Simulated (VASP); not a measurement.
Fe, 1 atom in the cell. The structure is cubic, space group Im-3m (No. 229). The conventional cell has a = 2.979 Å, b = 2.979 Å, c = 2.979 Å, α = 90.00°, β = 90.00°, γ = 90.00°. Within 3.4 Å of Fe (site symmetry m-3m) lie 14 Fe at 2.58 to 2.98 Å. 

```yaml
Program: VASP 6.6.1
Task: single point
Functional: r2SCAN
Potentials_or_basis: VASP PAW PBE potentials, release 64 (Fe)
Cutoff: 660 eV
k_mesh: 14 × 14 × 14
Occupations: fermi-dirac, width 0.05 eV
Spin: no spin polarisation
Dipole_correction: no
Further_INCAR_settings: ALGO = Normal; EDIFF = 1e-06; NBANDS = 10
```

Potentials or basis: VASP PAW PBE potentials, release 64 (Fe).

The run is started by

```sh
$ cat potpaw_PBE.64/Fe/POTCAR > POTCAR
$ cp INCAR.step1 INCAR
$ mpirun -np 1 vasp_std > vasp.out
$ cp INCAR.step2 INCAR
$ mpirun -np 1 vasp_std > vasp.out
```

Hardware: 1 thread of Intel Xeon 8481C, with other jobs on the host.

Problem. How long does it take, and how much memory?

Solution. Wall time 88 s on 1 thread of Intel Xeon 8481C (shared host), peak memory 0.16 GiB. Counts: k points 104.
